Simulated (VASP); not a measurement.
# TiC in VASP: relaxation of the atoms with PBEsol

Aim: the relaxation of the atoms of TiC with PBEsol.

Everything below comes from runs of VASP 6.6.1. Logs are shortened: lines on timing, memory, paths and dates and some standing lists are left out, and cuts for length are marked.

### Step 1. The cell of the first run

The cell holds a slab with vacuum, 14 atoms: a = 3.036 Å, b = 3.036 Å, c = 27.880 Å, α = 90.00°, β = 90.00°, γ = 90.00°.

### Step 2. Relaxation of the atoms, PBEsol

INCAR reads:

```
ALGO = Normal
DIPOL = 0.5 0.5 0.500
EDIFF = 1E-6
EDIFFG = -0.02
ENCUT = 520
GGA = PS
IBRION = 2
IDIPOL = 3
ISIF = 2
ISMEAR = 0
KPAR = 4
LASPH = T
LCHARG = F
LDIPOL = T
LREAL = F
LWAVE = F
NELM = 80
NSW = 80
PREC = Accurate
SIGMA = 0.1
```

KPOINTS reads:

```
k-points
0
Gamma
  11 11 1
```

POSCAR reads:

```
TiC
1.0
    3.0358609370      0.0000000000      0.0000000000
    0.0000000000      3.0358609370      0.0000000000
    0.0000000000      0.0000000000     27.8800671317
Ti C
7 7
Direct
    0.5000000000      0.5000000000      0.2690093953
    0.0000000000      0.0000000000      0.3460062635
    0.5000000000      0.5000000000      0.4230031318
    0.0000000000      0.0000000000      0.5000000000
    0.5000000000      0.5000000000      0.5769968682
    0.0000000000      0.0000000000      0.6539937365
    0.5000000000      0.5000000000      0.7309906047
    0.0000000000      0.0000000000      0.2690093953
    0.5000000000      0.5000000000      0.3460062635
    0.0000000000      0.0000000000      0.4230031318
    0.5000000000      0.5000000000      0.5000000000
    0.0000000000      0.0000000000      0.5769968682
    0.5000000000      0.5000000000      0.6539937365
    0.0000000000      0.0000000000      0.7309906047
```

Potentials or basis: VASP PAW PBE potentials, release 64 (Ti_sv, C).

The run is started by

```console
> cat potpaw_PBE.64/Ti_sv/POTCAR potpaw_PBE.64/C/POTCAR > POTCAR
> mpirun -np 4 vasp_std > vasp.out
```

OUTCAR:

```text
EDIFF = 1E-6
   EDIFFG = -0.02
   ENCUT = 520
   GGA = PS
   IBRION = 2
   ISIF = 2
   ISMEAR = 0
   LASPH = T
   LREAL = F
   NELM = 80
   NSW = 80
   PREC = Accurate

 ion  position               nearest neighbor table
   1  0.500  0.500  0.269-   9 2.15   8 2.15   8 2.15   8 2.15   8 2.15
   2  0.000  0.000  0.346-   8 2.15   9 2.15   9 2.15   9 2.15   9 2.15  10 2.15
   3  0.500  0.500  0.423-  11 2.15  10 2.15  10 2.15  10 2.15  10 2.15   9 2.15
   4  0.000  0.000  0.500-  10 2.15  12 2.15  11 2.15  11 2.15  11 2.15  11 2.15
   5  0.500  0.500  0.577-  11 2.15  12 2.15  12 2.15  12 2.15  12 2.15  13 2.15
   6  0.000  0.000  0.654-  14 2.15  13 2.15  13 2.15  13 2.15  13 2.15  12 2.15
   7  0.500  0.500  0.731-  13 2.15  14 2.15  14 2.15  14 2.15  14 2.15
   8  0.000  0.000  0.269-   2 2.15   1 2.15   1 2.15   1 2.15   1 2.15
   9  0.500  0.500  0.346-   1 2.15   2 2.15   2 2.15   2 2.15   2 2.15   3 2.15
  10  0.000  0.000  0.423-   4 2.15   3 2.15   3 2.15   3 2.15   3 2.15   2 2.15
  11  0.500  0.500  0.500-   3 2.15   5 2.15   4 2.15   4 2.15   4 2.15   4 2.15
  12  0.000  0.000  0.577-   4 2.15   5 2.15   5 2.15   5 2.15   5 2.15   6 2.15
  13  0.500  0.500  0.654-   7 2.15   6 2.15   6 2.15   6 2.15   6 2.15   5 2.15
  14  0.000  0.000  0.731-   6 2.15   7 2.15   7 2.15   7 2.15   7 2.15

  LATTYP: Found a simple tetragonal cell.
 ALAT       =     3.0358609370
 C/A-ratio  =     9.1835784676

  Lattice vectors:

 A1 = (   3.0358609370,   0.0000000000,   0.0000000000)
 A2 = (   0.0000000000,   3.0358609370,   0.0000000000)
 A3 = (   0.0000000000,   0.0000000000,  27.8800671317)

Analysis of symmetry for initial positions (statically):
=====================================================================
 Subroutine PRICEL returns:
 Original cell was already a primitive cell.

 Routine SETGRP: Setting up the symmetry group for a
 simple tetragonal supercell.

 Subroutine GETGRP returns: Found 16 space group operations
 (whereof 16 operations were pure point group operations)
 out of a pool of 16 trial point group operations.

The static configuration has the point symmetry D_4h.

Analysis of symmetry for dynamics (positions and initial velocities):
=====================================================================
 Subroutine PRICEL returns:
 Original cell was already a primitive cell.

 Routine SETGRP: Setting up the symmetry group for a
[... 163 lines left out ...]
 NGX is ok and might be reduce to    24

--------------------------------------- Ionic step        1  -------------------------------------------

 number of electron     112.0000016 magnetization

 Free energy of the ion-electron system (eV)
  ---------------------------------------------------
  ext. energy  EPLUGINS =         0.00000000
  ---------------------------------------------------
  free energy    TOTEN  =      -136.29360389 eV

  energy without entropy =     -136.28124629  energy(sigma->0) =     -136.28742509

------------------------ aborting loop because EDIFF is reached ----------------------------------------

  FORCE on cell =-STRESS in cart. coord.  units (eV):
  Direction    XX          YY          ZZ          XY          YZ          ZX
  --------------------------------------------------------------------------------------
  -------------------------------------------------------------------------------------
  Total       -4.4245405     -4.4245405     -2.1733120      0.0000000      0.0000000      0.0000000
  in kB      -27.5880619    -27.5880619    -13.5511169      0.0000000      0.0000000      0.0000000
  external PRESSURE =     -22.9090802 kB  Pullay stress =       0.0000000 kB
[... 35 lines left out ...]
--------------------------------------- Ionic step        2  -------------------------------------------

 number of electron     112.0000018 magnetization

 dipolmoment           0.000000      0.000000     -0.000000 electrons x Angstroem

------------------------ aborting loop because EDIFF is reached ----------------------------------------

  FORCE on cell =-STRESS in cart. coord.  units (eV):
  Direction    XX          YY          ZZ          XY          YZ          ZX
  --------------------------------------------------------------------------------------
  -------------------------------------------------------------------------------------
  Total       -4.1151757     -4.1151757     -0.1936674      0.0000000      0.0000000     -0.0000000
  in kB      -25.6590989    -25.6590989     -1.2075622      0.0000000      0.0000000     -0.0000000
  external PRESSURE =     -17.5085866 kB  Pullay stress =       0.0000000 kB
[... 179 lines left out ...]
--------------------------------------- Ionic step        6  -------------------------------------------

 number of electron     112.0000019 magnetization

 dipolmoment           0.000000      0.000000      0.000000 electrons x Angstroem

 Free energy of the ion-electron system (eV)
  ---------------------------------------------------
  ext. energy  EPLUGINS =         0.00000000
  ---------------------------------------------------
  free energy    TOTEN  =      -136.45569519 eV

  energy without entropy =     -136.44213467  energy(sigma->0) =     -136.44891493

 E-fermi :   2.9844     XC(G=0):  -7.6157

 val. band max:        2.9730332893   @ k =   0.0000   0.0000   0.0000
 cond. band min:       2.9934528487   @ k =   0.3636   0.2727   0.0000
 fundamental gap:      0.0204195595
 Fermi energy:         2.9844059760

 k-point     1 :       0.0000    0.0000    0.0000
  band No.  band energies     occupation
      1     -53.2123      2.00000
      2     -53.1708      2.00000
      3     -53.1435      2.00000
      4     -53.1043      2.00000
      5     -53.0985      2.00000
      6     -52.9792      2.00000
[... 1459 lines left out ...]
     66       6.3516      0.00000
     67       6.3546      0.00000

------------------------ aborting loop because EDIFF is reached ----------------------------------------

 vacuum level on the upper side and lower side of the slab       (xc-potential included)        -0.084        -0.084

  FORCE on cell =-STRESS in cart. coord.  units (eV):
  Direction    XX          YY          ZZ          XY          YZ          ZX
  --------------------------------------------------------------------------------------
  -------------------------------------------------------------------------------------
  Total       -4.1747994     -4.1747994     -0.5152829      0.0000000      0.0000000     -0.0000000
  in kB      -26.0308669    -26.0308669     -3.2129112      0.0000000      0.0000000     -0.0000000
  external PRESSURE =     -18.4248817 kB  Pullay stress =       0.0000000 kB
[... 29 lines left out ...]
  FREE ENERGIE OF THE ION-ELECTRON SYSTEM (eV)
  ---------------------------------------------------
  free  energy   TOTEN  =      -136.4556951929 eV

  energy  without entropy=     -136.4421346737  energy(sigma->0) =     -136.44891493

 reached required accuracy - stopping structural energy minimisation

 vacuum level on the upper side and lower side of the slab         7.627         7.627
```

OSZICAR:

```text
N       E                     dE             d eps       ncg     rms          rms(c)
DAV:   1     0.163847248820E+04    0.16385E+04   -0.57401E+04  2974   0.185E+03
DAV:   2     0.118178540714E+03   -0.15203E+04   -0.14779E+04  2886   0.590E+02
DAV:   3    -0.139121465758E+03   -0.25730E+03   -0.24895E+03  4223   0.209E+02
DAV:   4    -0.173405924074E+03   -0.34284E+02   -0.34076E+02  4284   0.690E+01
[... 75 lines left out ...]
DAV:   3    -0.136455697534E+03   -0.11460E-04   -0.42023E-04  3998   0.140E-01    0.202E-02
DAV:   4    -0.136455701645E+03   -0.41111E-05   -0.75938E-05  4044   0.107E-01    0.162E-02
DAV:   5    -0.136455694170E+03    0.74754E-05   -0.24788E-05  3758   0.710E-02    0.690E-03
DAV:   6    -0.136455695112E+03   -0.94201E-06   -0.12029E-05  3308   0.245E-02    0.274E-03
DAV:   7    -0.136455695193E+03   -0.80890E-07   -0.22065E-06  2441   0.104E-02
   6 F= -.13645570E+03 E0= -.13644891E+03  d E =-.112479E-03
```

CONTCAR:

```text
TiC
   1.00000000000000
     3.0358609369999998    0.0000000000000000    0.0000000000000000
     0.0000000000000000    3.0358609369999998    0.0000000000000000
     0.0000000000000000    0.0000000000000000   27.8800671316999988
  Ti              C
     7     7
Direct
     0.5000000000000000    0.5000000000000000    0.2713461048160752
[... 17 lines left out ...]
  0.00000000E+00  0.00000000E+00  0.00000000E+00
  0.00000000E+00  0.00000000E+00  0.00000000E+00
  0.00000000E+00  0.00000000E+00  0.00000000E+00
  0.00000000E+00  0.00000000E+00  0.00000000E+00
  0.00000000E+00  0.00000000E+00  0.00000000E+00
  0.00000000E+00  0.00000000E+00  0.00000000E+00
  0.00000000E+00  0.00000000E+00  0.00000000E+00
  0.00000000E+00  0.00000000E+00  0.00000000E+00
  0.00000000E+00  0.00000000E+00  0.00000000E+00
  0.00000000E+00  0.00000000E+00  0.00000000E+00
  0.00000000E+00  0.00000000E+00  0.00000000E+00
```

It took 9.2 min on 4 MPI ranks of Intel Xeon Platinum 8259CL at 2.50GHz (Skylake/Cascade Lake), shared host; peak memory 0.53 GiB.

What came out:

```yaml
Free_energy: -136.4557 eV
Energy_gained_by_relaxing: 11.6 meV/atom
Ionic_steps: 6
Largest_force_after_relaxing: 0.012 eV/Å
Band_gap_on_the_k_mesh: zero (bands 56 and 57 overlap by 0.79 eV)
```

Forces in eV/Å, atoms in the order of the input:
```
Ti   0.000  0.000  0.008
Ti   0.000  0.000  0.008
Ti   0.000  0.000  0.010
Ti   0.000  0.000  0.000
Ti   0.000  0.000 -0.010
Ti   0.000  0.000 -0.008
Ti   0.000  0.000 -0.008
C    0.000  0.000  0.012
C    0.000  0.000  0.007
C    0.000  0.000  0.008
C    0.000  0.000  0.000
C    0.000  0.000 -0.008
C    0.000  0.000 -0.007
C    0.000  0.000 -0.012
```

The path:
| step | energy change (eV) | largest force (eV/Å) | pressure (GPa) |
| --- | --- | --- | --- |
| 1 | 0.0000 | 1.4507 | -2.29 |
| 2 | -0.1562 | 0.3061 | -1.75 |
| 3 | -0.1592 | 0.1708 | -1.83 |
| 4 | -0.1618 | 0.0411 | -1.85 |
| 5 | -0.1620 | 0.0379 | -1.85 |
| 6 | -0.1621 | 0.0121 | -1.84 |

Final structure:
```
Ti C
1.0
     3.03586    0.00000    0.00000
     0.00000    3.03586    0.00000
     0.00000    0.00000   27.88007
Ti C
7 7
Direct
  0.50000 0.50000 0.27135
  0.00000 0.00000 0.34646
  0.50000 0.50000 0.42312
  0.00000 0.00000 0.50000
  0.50000 0.50000 0.57688
  0.00000 0.00000 0.65354
  0.50000 0.50000 0.72865
  0.00000 0.00000 0.26733
  0.50000 0.50000 0.34535
  0.00000 0.00000 0.42252
  0.50000 0.50000 0.50000
  0.00000 0.00000 0.57748
  0.50000 0.50000 0.65465
  0.00000 0.00000 0.73267
```

Caveat: the PAW data sets were made with another functional, which shifts forces and pressure a little.

The gap in the log of VASP goes by the Fermi energy; the results here count the filled bands.